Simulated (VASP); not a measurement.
CrGa3:

```xyz
4
Lattice="0.0000 3.2571 3.2571 3.2571 0.0000 3.2571 3.2571 3.2571 0.0000" Properties=species:S:1:pos:R:3 pbc="T T T"
Ga    1.6285    1.6285    1.6285
Ga    4.8856    4.8856    4.8856
Ga    3.2571    3.2571    3.2571
Cr    0.0000    0.0000    0.0000
```

Base run:

* Program: VASP 6.6.1
* Functional: r2SCAN
* Potentials or basis: VASP PAW PBE potentials, release 64 (Ga_d, Cr_pv)
* Cutoff: 520 eV
* k mesh: 12 × 12 × 12
* Occupations: gaussian, width 0.1 eV
* Spin: no spin polarisation

Its results: band gap on the k mesh zero (an odd number of electrons rules out a gap without spin polarisation); pressure -10.8 GPa.

**Question.** The run is repeated on the same cell with these changes: functional from r2SCAN to PBE; further incar settings from ALGO = Normal; EDIFF = 1e-06; NBANDS = 34 to ALGO = Fast; EDIFF = 1e-06; NBANDS = 34. What comes out?

**Answer.** Band gap on the k mesh zero (an odd number of electrons rules out a gap without spin polarisation); pressure -7.5 GPa.

Caveats: the cell stands under tension; the run has no spin polarisation; the PAW data sets were made with another functional, which shifts forces and pressure a little (at least some runs).

Wall times with 4 atoms in the input: PBE single point, 4 min; r2SCAN single point, 11 min. They ran on one MPI rank of virtual AMD Turin. Launch command: `mpirun -np 1 vasp_std > vasp.out`. Each time covers all that its run computed. The hosts were shared, so the times are rough.
